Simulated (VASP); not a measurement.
# Zr2TiCS2O2 (an interface model): single point with PBE+D3(BJ)

Zr2TiCS2O2 (an interface model):

```
S Ti O Zr C
1.0
     3.29129    0.00000    0.00000
    -1.64565    2.85034    0.00000
     0.00000    0.00000   25.66000
S Ti O Zr C
2 1 2 2 1
Direct
  0.33333 0.66667 0.30177
  0.66667 0.33333 0.41562
  0.00000 0.00000 0.35881
  0.33333 0.66667 0.52177
  0.00000 0.00000 0.70190
  0.00000 0.00000 0.55711
  0.33333 0.66667 0.66588
  0.66667 0.33333 0.61159
```

| Item | Value |
| --- | --- |
| Program | VASP 6.6.1 |
| Task | single point |
| Functional | PBE |
| Dispersion | D3(BJ) |
| Potentials or basis | VASP PAW PBE potentials, release 64 (S, Ti_sv, O, Zr_sv, C) |
| Cutoff | 520 eV |
| k mesh | 12 × 12 × 1 |
| Occupations | gaussian, width 0.04 eV |
| Spin | no spin polarisation |

```yaml
Largest_force: 0.032 eV/Å
Band_gap_on_the_k_mesh: zero (bands 32 and 33 overlap by 0.37 eV)
Dispersion_energy_per_atom: -0.282 eV
```

Forces on the atoms (eV/Å):
```
S    0.000  0.000 -0.003
S    0.000  0.000  0.000
Ti   0.000  0.000  0.002
O    0.000  0.000 -0.032
O    0.000  0.000  0.028
Zr   0.000  0.000  0.031
Zr   0.000  0.000 -0.029
C    0.000  0.000  0.003
```

Levels at points of the mesh, in eV from the Fermi level:
```
           k point  band 30  band 31  band 32  band 33  band 34  band 35
(0.00, 0.00, 0.00)    -0.02     0.35     0.35     0.67     0.67     1.08
(0.50, 0.00, 0.00)    -1.34    -1.12    -1.03    -0.02     0.96     1.89
```

It took 9.3 min on 1 thread of Intel(R) Xeon(R) Processor (Emerald Rapids), with other jobs on the host, peak memory 0.46 GiB.

Caveat: semilocal functionals often make such compounds metallic where correlation or magnetic order opens a gap, which also shifts bond lengths.
